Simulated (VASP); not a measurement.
System: OC, in a box.

```
CELL_PARAMETERS angstrom
12.00000 0.00000 0.00000
0.00000 12.50000 0.00000
0.00000 0.00000 13.00000
ATOMIC_POSITIONS crystal
O 0.50000 0.50000 0.54366
C 0.50000 0.50000 0.45634
```

Base run:

| Quantity | Value |
| --- | --- |
| Program | VASP 6.6.1 |
| Functional | RPBE |
| Potentials or basis | VASP PAW PBE potentials, release 64 (O_h, C_h) |
| Cutoff | 1000 eV |
| k mesh | 1 × 1 × 1 |
| Occupations | gaussian, width 0.01 eV |
| Spin | no spin polarisation |

Its results: gap between the frontier levels 7.04 eV; largest force 0.545 eV/Å.

Q: The run is repeated on the same cell with these changes: functional from RPBE to PBE. What comes out?

A: Gap between the frontier levels 6.98 eV; largest force 0.039 eV/Å.

Caveats: the PAW data sets were made with another functional, which shifts forces and pressure a little (at least some runs).

Of two timed runs behind this (inputs of 2 atoms), the shorter took 5 min of wall time and the longer 5.3 min, on one MPI rank of Intel Xeon Platinum 8488C (Sapphire Rapids) or Intel Xeon Platinum 8559C (Emerald Rapids). The hosts were shared with other jobs.
